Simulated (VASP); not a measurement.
# Ir (I4/mmm) in VASP: further runs

Ir is run at these levels: r2SCAN; tasks: single point.

All numbers are computed with VASP 6.6.1; they aren't measurements. Logs are shortened: lines on timing, memory, paths and dates and some standing lists are left out, and cuts for length are marked.

### Step 1. The cell of the first run

It takes space group I4/mmm (No. 139, tetragonal). The conventional cell has a = 2.628 Å, b = 2.628 Å, c = 3.831 Å, α = 90.00°, β = 90.00°, γ = 90.00°. Within 3.5 Å of Ir (site symmetry 4/mmm) lie 12 Ir at 2.63 to 2.67 Å.

### Step 2. Single point, r2SCAN

File POSCAR:

```
Ir
1.0
    0.0000000000      1.8581320000      1.9156000000
    1.8581320000      0.0000000000      1.9156000000
    1.8581320000      1.8581320000      0.0000000000
Ir
1
Direct
    0.0000000000      0.0000000000      0.0000000000
```

File INCAR.step1:

```
SYSTEM = Ir
PREC = Accurate ; ENCUT = 550
ISMEAR = 0 ; SIGMA = 0.1
LREAL = .False. ; LASPH = .True.
NELM = 120 ; NBANDS = 10
GGA = PE ; ALGO = Normal
EDIFF = 1E-5 ; LWAVE = .True.
LCHARG = .False. ; GGA_COMPAT = .False.
```

File INCAR.step2:

```
SYSTEM = Ir
PREC = Accurate ; ENCUT = 550
EDIFF = 1E-6 ; ISMEAR = 0
SIGMA = 0.1 ; LREAL = .False.
LASPH = .True. ; NELM = 120
ALGO = Normal ; ISIF = 2
LWAVE = .False. ; LCHARG = .False.
METAGGA = R2SCAN ; LMIXTAU = .True.
NBANDS = 10 ; ISTART = 1
GGA_COMPAT = .False.
```

File KPOINTS:

```
regular mesh
0
Gamma
  15 15 15
  0 0 0
```

Potentials or basis: VASP PAW PBE potentials, release 64 (Ir).

Launch:

```
cat potpaw_PBE.64/Ir/POTCAR > POTCAR
cp INCAR.step1 INCAR
mpirun -np 1 vasp_std > vasp.out
cp INCAR.step2 INCAR
mpirun -np 1 vasp_std > vasp.out
```

OUTCAR:

```text
SYSTEM = Ir
   PREC = Accurate
   ENCUT = 550
   EDIFF = 1E-6
   ISMEAR = 0
   LREAL = .False.
   LASPH = .True.
   NELM = 120
   ISIF = 2
   METAGGA = R2SCAN
   ISTART = 1

 ion  position               nearest neighbor table
   1  0.000  0.000  0.000-

  LATTYP: Found a body centered tetragonal cell.
 ALAT       =     2.6277954751
 C/A-ratio  =     1.4579521262

  Lattice vectors:

 A1 = (  -1.8581320000,   0.0000000000,   1.9156000000)
 A2 = (   1.8581320000,   0.0000000000,   1.9156000000)
 A3 = (   0.0000000000,   1.8581320000,  -1.9156000000)

Analysis of symmetry for initial positions (statically):
=====================================================================
 Subroutine PRICEL returns:
 Original cell was already a primitive cell.

 Routine SETGRP: Setting up the symmetry group for a
 body centered tetragonal supercell.

 Subroutine GETGRP returns: Found 16 space group operations
 (whereof 16 operations were pure point group operations)
 out of a pool of 16 trial point group operations.

The static configuration has the point symmetry D_4h.

Analysis of symmetry for dynamics (positions and initial velocities):
=====================================================================
 Subroutine PRICEL returns:
 Original cell was already a primitive cell.

 Routine SETGRP: Setting up the symmetry group for a
 body centered tetragonal supercell.

 Subroutine GETGRP returns: Found 16 space group operations
 (whereof 16 operations were pure point group operations)
 out of a pool of 16 trial point group operations.

The dynamic configuration has the point symmetry D_4h.

 Subroutine INISYM returns: Found 16 space group operations
 (whereof 16 operations are pure point group operations),
 and found     1 'primitive' translations

----------------------------------------------------------------------------------------

                                     Primitive cell

  volume of cell :      13.2278

  direct lattice vectors                    reciprocal lattice vectors
     0.000000000  1.858132000  1.915600000    -0.269087449  0.269087449  0.261014826
     1.858132000  0.000000000  1.915600000     0.269087449 -0.269087449  0.261014826
     1.858132000  1.858132000  0.000000000     0.269087449  0.269087449 -0.261014826

  length of vectors
     2.668740881  2.668740881  2.627795475     0.461459478  0.461459478  0.461459478

  position of ions in fractional coordinates (direct lattice)
     0.000000000  0.000000000  0.000000000

  ion indices of the primitive-cell ions
   primitive index   ion index
                 1           1

----------------------------------------------------------------------------------------

 KPOINTS: regular mesh

Automatic generation of k-mesh.
 Grid dimensions read from file:
 generate k-points for:   15   15   15

 Generating k-lattice:

  Cartesian coordinates                     Fractional coordinates (reciprocal lattice)
    -0.017939163  0.017939163  0.017400988     0.066666667 -0.000000000  0.000000000
     0.017939163 -0.017939163  0.017400988    -0.000000000  0.066666667  0.000000000
     0.017939163  0.017939163 -0.017400988     0.000000000  0.000000000  0.066666667

  Length of vectors
     0.030763965  0.030763965  0.030763965

  Shift w.r.t. Gamma in fractional coordinates (k-lattice)
     0.000000000  0.000000000  0.000000000

 Subroutine IBZKPT returns following result:
 ===========================================

 Found    288 irreducible k-points:

 Following reciprocal coordinates:
            Coordinates               Weight
  0.000000  0.000000  0.000000      1.000000
  0.066667 -0.000000  0.000000      8.000000
  0.133333 -0.000000  0.000000      8.000000
  0.200000 -0.000000  0.000000      8.000000
  0.266667 -0.000000  0.000000      8.000000
  0.333333 -0.000000  0.000000      8.000000
[... 16 lines left out ...]
  0.133333  0.133333  0.000000      2.000000
  0.200000  0.133333  0.000000      8.000000
 [... further k-points ...]
   k-points           NKPTS =    288   k-points in BZ     NKDIM =    288   number of bands    NBANDS=     10
   number of dos      NEDOS =    301   number of ions     NIONS =      1
   total plane-waves  NPLWV =   8000
   dimension x,y,z NGX =    20 NGY =   20 NGZ =   20
   dimension x,y,z NGXF=    40 NGYF=   40 NGZF=   40
   ions per type =               1
   NGX,Y,Z   is equivalent  to a cutoff of  12.46, 12.46, 12.65 a.u.
   NGXF,Y,Z  is equivalent  to a cutoff of  24.92, 24.92, 25.31 a.u.
 SYSTEM =  Ir
   PREC   = accura    normal or accurate (medium, high low for compatibility)
   ISTART =      1    job   : 0-new  1-cont  2-samecut
   ICHARG =      0    charge: 1-file 2-atom 10-const
   ISPIN  =      1    spin polarized calculation?
   LNONCOLLINEAR =      F non collinear calculations
   LSORBIT =      F    spin-orbit coupling
   LASPH  =      T    aspherical Exc in radial PAW
   ENCUT  =  550.0 eV  40.42 Ry    6.36 a.u.   5.10  5.10  5.02*2*pi/ulx,y,z
   NELM   =    120;   NELMIN=  2; NELMDL=  0     # of ELM steps
   EDIFF  = 0.1E-05   stopping-criterion for ELM
   LREAL  =      F    real-space projection
   EDIFFG = 0.1E-04   stopping-criterion for IOM
   NSW    =      0    number of steps for IOM
   IBRION =     -1    ionic relax: 0-MD 1-quasi-New 2-CG
   NFREE  =      0    steps in history (QN), initial steepest desc. (CG)
   ISIF   =      2    stress and relaxation
   ISYM   =      2    0-nonsym 1-usesym 2-fastsym
   POTIM  = 0.5000    time-step for ionic-motion
   TEBEG  =    0.0;   TEEND  =   0.0 temperature during run
   PSTRESS=    0.0 pullay stress
   NELECT =       9.0000    total number of electrons
   NUPDOWN=      -1.0000    fix difference up-down
   EMIN   =  10.00;   EMAX   =-10.00  energy-range for DOS
   EFERMI =   0.00;   METHOD = LEGACY
   ISMEAR =     0;   SIGMA  =   0.10  broadening in eV -4-tet -1-fermi 0-gaus
   EFERMI_NEDOS =   21; number of points for ismear=-14 and -15
   IALGO  =     38    algorithm
   IMIX   =      4    mixing-type and parameters
     AMIX     =   0.40;   BMIX     =  1.00
     AMIX_MAG =   1.60;   BMIX_MAG =  1.00
  volume/ion in A,a.u.               =      13.23        89.27
  Fermi-wavevector in a.u.,A,eV,Ry     =   1.439880  2.720979 28.208346  2.073255
  Thomas-Fermi vector in A             =   2.558686
   LORBIT       =      0    0 simple, 1 ext, 2 COOP (PROOUT), +10 PAW based schemes
   METAGGA = R2SCAN    functional components
   LHFCALC =     F    Hartree Fock is set to
   AEXX    =    0.0000 exact exchange contribution
   IVDW    =     0    specifies the selected vdW correction
   LEPSILON=     F    determine dielectric tensor
   LRPA    =     F    only Hartree local field effects (RPA)
 non-spin polarized calculation
 Gauss-broadening in eV      SIGMA  =   0.10
  energy-cutoff  :      550.00
  volume of cell :       13.23
 maximum number of plane-waves:       397
   NGX = 11   NGY = 11   NGZ =  9

 number of electron       8.9999999 magnetization

 Free energy of the ion-electron system (eV)
  ---------------------------------------------------
  ext. energy  EPLUGINS =         0.00000000
  ---------------------------------------------------
  free energy    TOTEN  =       -52.25269789 eV

  energy without entropy =      -52.24838085  energy(sigma->0) =      -52.25053937

 E-fermi :  11.4588     XC(G=0): -15.7965

 val. band max:       11.4577515414   @ k =  -0.4667   0.2000   0.1333
 cond. band min:      11.4780303440   @ k =  -0.2000   0.1333   0.0667
 fundamental gap:      0.0202788026
 Fermi energy:        11.4587922562

 k-point     1 :       0.0000    0.0000    0.0000
  band No.  band energies     occupation
      1      -0.9011      2.00000
      2       6.6531      2.00000
      3       7.1127      2.00000
      4       7.1127      2.00000
      5       9.6624      2.00000
      6      10.2803      2.00000
      7      26.3414      0.00000
      8      31.8937      0.00000
      9      32.9878      0.00000
     10      32.9878      0.00000

 k-point     2 :       0.0667   -0.0000    0.0000
  band No.  band energies     occupation
      1      -0.6792      2.00000
      2       6.6642      2.00000
      3       7.0740      2.00000
      4       7.2107      2.00000
      5       9.6104      2.00000
      6      10.2026      2.00000
      7      26.7323      0.00000
      8      31.4392      0.00000
      9      32.7452      0.00000
     10      33.3629      0.00000

 k-point     3 :       0.1333   -0.0000    0.0000
  band No.  band energies     occupation
      1      -0.0513      2.00000
      2       6.5030      2.00000
      3       7.1660      2.00000
      4       7.4537      2.00000
      5       9.5423      2.00000
      6      10.0451      2.00000
      7      27.7468      0.00000
      8      29.6874      0.00000
      9      33.6551      0.00000
     10      34.4361      0.00000

 k-point     4 :       0.2000   -0.0000    0.0000
  band No.  band energies     occupation
      1       0.8442      2.00000
      2       6.3022      2.00000
      3       7.2753      2.00000
      4       7.6626      2.00000
      5       9.7082      2.00000
      6      10.0375      2.00000
      7      27.6103      0.00000
      8      29.1098      0.00000
      9      35.2378      0.00000
     10      36.0522      0.00000
[... 222 lines left out ...]
 k-point    22 :      -0.0667    0.0667    0.0000
  band No.  band energies     occupation
      1      -0.3093      2.00000
      2       6.7184      2.00000
      3       6.9792      2.00000
      4       7.3466      2.00000
      5       9.7487      2.00000
      6       9.9034      2.00000
      7      27.3611      0.00000
      8      30.7590      0.00000
      9      32.2408      0.00000
     10      34.3371      0.00000

 k-point    23 :       0.1333    0.1333    0.0000
  band No.  band energies     occupation
      1       0.1958      2.00000
      2       5.8759      2.00000
      3       7.7883      2.00000
      4       7.7883      2.00000
      5       8.6951      2.00000
      6      10.5935      2.00000
      7      28.2561      0.00000
      8      30.8305      0.00000
      9      33.1921      0.00000
     10      33.1921      0.00000

 k-point    24 :       0.2000    0.1333    0.0000
  band No.  band energies     occupation
      1       0.8775      2.00000
      2       5.5613      2.00000
      3       7.8047      2.00000
      4       8.1275      2.00000
      5       8.6828      2.00000
      6      10.7413      2.00000
      7      29.3530      0.00000
      8      29.8392      0.00000
      9      33.3364      0.00000
     10      33.7326      0.00000

 [... further k-points ...]

------------------------ aborting loop because EDIFF is reached ----------------------------------------

  FORCE on cell =-STRESS in cart. coord.  units (eV):
  Direction    XX          YY          ZZ          XY          YZ          ZX
  --------------------------------------------------------------------------------------
  -------------------------------------------------------------------------------------
  Total        3.3814324      3.3814324      2.1414448      0.0000000      0.0000000     -0.0000000
  in kB      409.5654735    409.5654735    259.3758398      0.0000000      0.0000000     -0.0000000
  external PRESSURE =     359.5022623 kB  Pullay stress =       0.0000000 kB

 VOLUME and BASIS-vectors are now :
 -----------------------------------------------------------------------------
  energy-cutoff  :      550.00
  volume of cell :       13.23
      direct lattice vectors                 reciprocal lattice vectors
     0.000000000  1.858132000  1.915600000    -0.269087449  0.269087449  0.261014826
     1.858132000  0.000000000  1.915600000     0.269087449 -0.269087449  0.261014826
     1.858132000  1.858132000  0.000000000     0.269087449  0.269087449 -0.261014826

 POSITION                                       TOTAL-FORCE (eV/Angst)
 -----------------------------------------------------------------------------------
      0.00000      0.00000      0.00000        -0.000000      0.000000      0.000000
 -----------------------------------------------------------------------------------
    total drift:                                0.000000     -0.000000     -0.000000

  FREE ENERGIE OF THE ION-ELECTRON SYSTEM (eV)
  ---------------------------------------------------
  free  energy   TOTEN  =       -52.2526978877 eV

  energy  without entropy=      -52.2483808542  energy(sigma->0) =      -52.25053937
```

Wall time 1.7 min (1 thread of Intel Xeon (Emerald Rapids), shared host); peak memory 0.17 GiB.

Results:

```yaml
Free_energy: -52.2527 eV
Pressure: 36.0 GPa
Band_gap_on_the_k_mesh: zero (an odd number of electrons rules out a gap without spin polarisation)
```

Stress tensor (GPa, compression positive):
```
40.96  0.00  0.00
 0.00 40.96  0.00
 0.00  0.00 25.94
```

Levels at points of the mesh, in eV from the Fermi level:
| k point | band 2 | band 3 | band 4 | band 5 | band 6 | band 7 |
| --- | --- | --- | --- | --- | --- | --- |
| (0.00, 0.00, 0.00) | -4.81 | -4.35 | -4.35 | -1.80 | -1.18 | 14.88 |

Caveat: the stress differs along the axes, from 26 to 41 GPa; the PAW data sets were made with another functional, which shifts forces and pressure a little; spin-orbit coupling is left out, which moves the levels of the heavy elements.

(Part 1 of 2 ends here.)

The gap in the log of VASP goes by the Fermi energy; the results here count the filled bands.